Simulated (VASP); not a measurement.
Input of a VASP 6.6.1 run:

The input INCAR:

```
SYSTEM = HfNb3O3
PREC     = Accurate       ! precision mode
ENCUT    = 520            ! plane-wave cutoff, eV
EDIFF    = 1E-6           ! SCF threshold, eV
ISMEAR   = 0              ! smearing method
SIGMA    = 0.2            ! smearing width, eV
LREAL    = .FALSE.        ! projectors in reciprocal space
LASPH    = .TRUE.         ! aspherical terms in the spheres
NELM     = 80             ! most SCF steps
ALGO     = Normal         ! electronic algorithm
ISIF     = 2              ! what is computed and relaxed
LWAVE    = .FALSE.        ! write WAVECAR
LCHARG   = .FALSE.        ! write CHGCAR
GGA      = PE             ! functional
NBANDS   = 42             ! bands
```

File KPOINTS:

```
regular mesh
0
G
  6 6 6
  0 0 0
```

File POSCAR:

```
HfNb3O3
1.0
   -3.3973492110      3.3932556436     -0.0069747761
   -3.3973492110     -3.3932556436     -0.0069747761
   -3.3625119559      0.0000000000      4.4998147688
Hf Nb O
1 3 3
Direct
    0.8793416013      0.8793416013      0.0373269506
    0.5393210381      0.5393210381      0.8885796479
    0.1899058036      0.7666345352      0.4672371641
    0.7666345352      0.1899058036      0.4672371641
    0.3211690070      0.9089849893      0.7163282906
    0.9089849893      0.3211690070      0.7163282906
    0.1408910454      0.1408910454      0.1348544225
```

Potentials or basis: VASP PAW PBE potentials, release 64 (Hf_pv, Nb_sv, O).

The run is started by

```bash
$ cat potpaw_PBE.64/Hf_pv/POTCAR potpaw_PBE.64/Nb_sv/POTCAR potpaw_PBE.64/O/POTCAR > POTCAR
$ mpirun -np 1 vasp_std > vasp.out
```

**Question.** What does it give for the band gap on the k mesh?

**Answer.** Zero (an odd number of electrons rules out a gap without spin polarisation).

**Question.** Estimate the pressure.

**Answer.** -0.7 GPa.

Stress tensor (GPa, compression positive):
```
-0.69  0.00 -0.11
 0.00 -0.60  0.00
-0.11  0.00 -0.71
```

Caveat: spin-orbit coupling is left out, which moves the levels of the heavy elements; an odd number of electrons without spin polarisation forces a metal; a magnetic or distorted state may lie lower.

Run time: the PBE single point behind this (7 atoms in its input) needed 6.9 min on one MPI rank of Intel Xeon Platinum 8488C (Sapphire Rapids). The host was shared with other jobs.
